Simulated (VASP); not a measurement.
Wanted: the native input for a VASP 6.6.1 run.

| Property | Result |
| --- | --- |
| Task | single point |
| Functional | PBEsol |
| Potentials or basis | VASP PAW PBE potentials, release 64 (Rh_pv) |
| Cutoff | 500 eV |
| k mesh | 18 × 18 × 18 |
| Occupations | gaussian, width 0.1 eV |
| Spin | no spin polarisation |
| Dipole correction | no |
| Further INCAR settings | ALGO = Normal; EDIFF = 1e-06; NBANDS = 14 |

The structure of Rh lies in POSCAR:

```
Rh
1.0
    0.0000000000      1.8900863202      1.8900863202
    1.8900863202      0.0000000000      1.8900863202
    1.8900863202      1.8900863202      0.0000000000
Rh
1
Direct
    0.0000000000      0.0000000000      0.0000000000
```

One way to write it, as run:

INCAR

```
SYSTEM = Rh
PREC = Accurate ; ENCUT = 500
EDIFF = 1E-6 ; ISMEAR = 0
SIGMA = 0.1 ; LREAL = .False.
LASPH = .True. ; NELM = 120
ALGO = Normal ; ISIF = 2
LWAVE = .False. ; LCHARG = .True.
GGA = PS ; LELF = .True.
LVHAR = .True. ; NBANDS = 14
GGA_COMPAT = .False.
```

KPOINTS

```
Automatic mesh
0
Gamma
  18 18 18
  0 0 0
```

Potentials or basis: VASP PAW PBE potentials, release 64 (Rh_pv).

The run is started by

```console
$ cat potpaw_PBE.64/Rh_pv/POTCAR > POTCAR
$ mpirun -np 1 vasp_std > vasp.out
```

Results of the run:

- Pressure: -0.1 GPa
- Band gap on the k mesh: zero (an odd number of electrons rules out a gap without spin polarisation)

Caveat: the PAW data sets were made with another functional, which shifts forces and pressure a little.

Run time: 32 s on 1 thread of Intel(R) Xeon(R) Processor (Emerald Rapids) (shared host), peak memory 0.15 GiB.
